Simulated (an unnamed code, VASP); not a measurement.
**Two plane-wave programs on Cu**

```
CELL_PARAMETERS angstrom
1.26341 -4.11150 0.00000
1.26341 4.11150 0.00000
0.00000 0.00000 2.51421
ATOMIC_POSITIONS crystal
Cu 0.13404 0.86596 0.25000
Cu 0.86596 0.13404 0.75000
```

Change from the starting cell: mode 4 frozen in at +0.000 Å, equal normal strain along x and y +0.0200.

Alike in both runs: task single point; functional PBE; k mesh 18 × 18 × 18; occupations gaussian, width 0.15 eV; no spin polarisation.

|  | VASP | unnamed code |
| --- | --- | --- |
| version | VASP 6.6.1 | unnamed code |
| potentials or method | VASP PAW PBE potentials, release 64 (Cu) | scalar-relativistic, plane waves, PAW |
| plane-wave cutoff (eV) | 520 | 520 |
| valence electrons in the cell | 22 | 38 |

|  | VASP | unnamed code | unnamed code less VASP |
| --- | --- | --- | --- |
| gap on the k mesh at the Fermi level (eV) | none | none | - |
| pressure (GPa) | -3.6 | -4.5 | -0.84 |
| traceless stress, the component that is largest in VASP (GPa) | 1.96 | 1.91 | -0.050 |
| rms of the force components (eV/Å) | 0.025 | 0.027 | +0.0022 |

Atom by atom the forces differ by 0.002 eV/Å (rms over components). A gap of «none» marks a metal or a gap that the smearing closes. VASP's potentials hold 22 valence electrons a cell and the unnamed code's 38, so a difference there can come from the potentials and not from the codes.

Run times:

|  | VASP | unnamed code |
| --- | --- | --- |
| wall time | not given | 33 s |
| run on | 1 core | 2 threads |
| processor | Intel Xeon 6975P-C (Granite Rapids) | Arm Neoverse N1 |
| launch command | `mpirun -np 1 vasp_std > vasp.out` | `dft run input.yaml --threads 2 --pin off --max-ram 4096MiB --backend cpu --events-out ev --progress --plain --runs-dir out` |

Each run was timed once on a host shared with other jobs, which can slow it. A run may also have computed things that aren't shown. The unnamed code was a development build.
